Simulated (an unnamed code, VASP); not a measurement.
**GaP in VASP and in the unnamed code**

Contents of INCAR:

```
PREC = Accurate ; ENCUT = 520
EDIFF = 1E-6 ; ISMEAR = 0
SIGMA = 0.05 ; LREAL = F
LASPH = T ; NELM = 80
ALGO = Normal ; ISIF = 2
LWAVE = F ; LCHARG = F
GGA = PE ; NBANDS = 26
```

The input KPOINTS:

```
Automatic mesh
0
Gamma
  9 9 9
```

Contents of POSCAR:

```
GaP
1.0
    1.9072501042      1.1011513611      6.3188503993
   -1.9072501042      1.1011513611      6.3188503993
    0.0000000000     -2.2023027222      6.3188503992
Ga P
2 2
Direct
    0.4355841032      0.4355841032      0.4355841032
    0.5644158968      0.5644158968      0.5644158968
    0.0575077006      0.0575077006      0.0575077006
    0.9424922994      0.9424922994      0.9424922994
```

Input for the unnamed code:

```yaml
crystal:
  lattice:
    - [1.9072501042, 1.1011513611, 6.3188503993]
    - [-1.9072501042, 1.1011513611, 6.3188503993]
    - [0.0, -2.2023027222, 6.3188503992]
  atoms:
    - { symbol: Ga, position: [0.4355841032, 0.4355841032, 0.4355841032] }
    - { symbol: Ga, position: [0.5644158968, 0.5644158968, 0.5644158968] }
    - { symbol: P, position: [0.0575077006, 0.0575077006, 0.0575077006] }
    - { symbol: P, position: [0.9424922994, 0.9424922994, 0.9424922994] }
basis:
  ecutwfc: 420
kpoints:
  mp_grid: { grid: [9, 9, 9] }
hamiltonian:
  xc: pbe
  pseudopotentials: { kind: paw, paw: { folder: soft_1 } }
scf:
  occupations: { method: gaussian, width: 0.05 }
output:
  forces: true
  stress: true
  eigenvalues: true
```

Alike in both runs: task single point; functional PBE; k mesh 9 × 9 × 9; occupations gaussian, width 0.05 eV; no spin polarisation.

|  | VASP | unnamed code |
| --- | --- | --- |
| version | VASP 6.6.1 | unnamed code |
| potentials or method | VASP PAW PBE potentials, release 64 (Ga_d, P) | scalar-relativistic, plane waves, PAW |
| plane-wave cutoff (eV) | 520 | 420 |
| valence electrons in the cell | 36 | 36 |

|  | VASP | unnamed code | unnamed code less VASP |
| --- | --- | --- | --- |
| gap on the k mesh at the Fermi level (eV) | 0.88 | 0.88 | -0.006 |
| least direct gap on the mesh (eV) | 1.24 | 1.24 | +0.005 |
| pressure (GPa) | 4.3 | 4.4 | +0.08 |
| traceless stress, the component that is largest in VASP (GPa) | 0.44 | 0.51 | +0.076 |
| rms of the force components (eV/Å) | 0.047 | 0.063 | +0.0155 |

Atom by atom the forces differ by 0.017 eV/Å (rms over components).

Cost of the runs:

|  | VASP | unnamed code |
| --- | --- | --- |
| wall time | not given | 12 s |
| run on | 1 core | 1 thread |
| processor | AMD EPYC 9R14 (Zen 4) | Intel Xeon Platinum 8259CL (Skylake/Cascade Lake) |
| launch command | `mpirun -np 1 vasp_std > vasp.out` | `dft run input.yaml --threads 1 --pin off --max-ram 2048MiB --backend cpu --events-out ev --progress --plain --runs-dir out` |

Each run was timed once on a host shared with other jobs, which can slow it. A time includes anything else that the run computed. The unnamed code was a development build. These times show the scale of the cost.
